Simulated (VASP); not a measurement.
Write the native input for VASP 6.6.1 that does the following.

* Task: single point
* Functional: PBE
* Potentials or basis: VASP PAW PBE potentials, release 64 (Si, B)
* Cutoff: 500 eV
* k mesh: 12 × 12 × 12
* Occupations: gaussian, width 0.1 eV
* Spin: no spin polarisation
* Dipole correction: no
* Further INCAR settings: ALGO = Normal; EDIFF = 1e-06; NBANDS = 16

The structure of SiB4 lies in POSCAR:

```
SiB4
1.0
   -2.2696473005      2.2696473005      2.2696473005
    2.2696473005     -2.2696473005      2.2696473005
    2.2696473005      2.2696473005     -2.2696473005
Si B
1 4
Direct
    0.0000000000      0.0000000000      0.0000000000
    0.5000000000      0.5000000000      0.5000000000
    0.0000000000      0.0000000000      0.5000000000
    0.0000000000      0.5000000000      0.0000000000
    0.5000000000      0.0000000000      0.0000000000
```

The cell was generated, and may not be a known phase.

The input as run:

INCAR

```
SYSTEM = SiB4
PREC = Accurate ; ENCUT = 500
EDIFF = 1E-6 ; ISMEAR = 0
SIGMA = 0.1 ; LREAL = .FALSE.
LASPH = .TRUE. ; NELM = 120
ALGO = Normal ; ISIF = 2
LWAVE = .FALSE. ; LCHARG = .TRUE.
GGA = PE ; LELF = .TRUE.
LVHAR = .TRUE. ; NBANDS = 16
GGA_COMPAT = .FALSE.
```

KPOINTS

```
Automatic mesh
0
G
  12 12 12
  0 0 0
```

Potentials or basis: VASP PAW PBE potentials, release 64 (Si, B).

Launch:

```sh
$ cat potpaw_PBE.64/Si/POTCAR potpaw_PBE.64/B/POTCAR > POTCAR
$ mpirun -np 1 vasp_std > vasp.out
```

It gave:

The pressure is -0.3 GPa and the band gap on the k mesh is zero (bands 8 and 9 overlap by 3.34 eV).

It took 44 s on 1 thread of Intel Xeon 8481C, with other jobs on the host, peak memory 0.19 GiB.
